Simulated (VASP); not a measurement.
# Th2Te: single point with LDA

Th2Te:

```xyz
3
Lattice="0.0000 3.6499 3.6499 3.6499 0.0000 3.6499 3.6499 3.6499 0.0000" Properties=species:S:1:pos:R:3 pbc="T T T"
Th    1.8250    1.8250    1.8250
Th    5.4749    5.4749    5.4749
Te    0.0000    0.0000    0.0000
```

| Quantity | Value |
| --- | --- |
| Program | VASP 6.6.1 |
| Task | single point |
| Functional | LDA |
| Potentials or basis | VASP PAW LDA potentials, release 64 (Th, Te) |
| Cutoff | 520 eV |
| k mesh | 8 × 8 × 8 |
| Occupations | gaussian, width 0.05 eV |
| Spin | no spin polarisation |

```
Pressure               : 0.0 GPa
Band gap on the k mesh : zero (bands 15 and 16 overlap by 0.07 eV)
```

Levels at points of the mesh, in eV from the Fermi level:
| k point | band 11 | band 12 | band 13 | band 14 | band 15 | band 16 | band 17 | band 18 | band 19 | band 20 |
| --- | --- | --- | --- | --- | --- | --- | --- | --- | --- | --- |
| (0.00, 0.00, 0.00) | -5.07 | -5.07 | -1.84 | -1.84 | -1.66 | 1.48 | 1.48 | 1.48 | 1.50 | 1.50 |
| (0.50, 0.00, 0.00) | -4.28 | -4.28 | -0.47 | -0.35 | -0.35 | -0.05 | 0.55 | 0.55 | 0.67 | 0.67 |
| (0.50, 0.50, 0.00) | -3.51 | -3.51 | -1.45 | -1.28 | -0.97 | 0.56 | 1.08 | 1.26 | 1.26 | 1.28 |

Run time: 45 s on 1 thread of AMD EPYC 9R45 96-Core Processor (Zen 5), on a shared host, peak memory 0.21 GiB.

Caveat: spin-orbit coupling is left out, which moves the levels of the heavy elements.
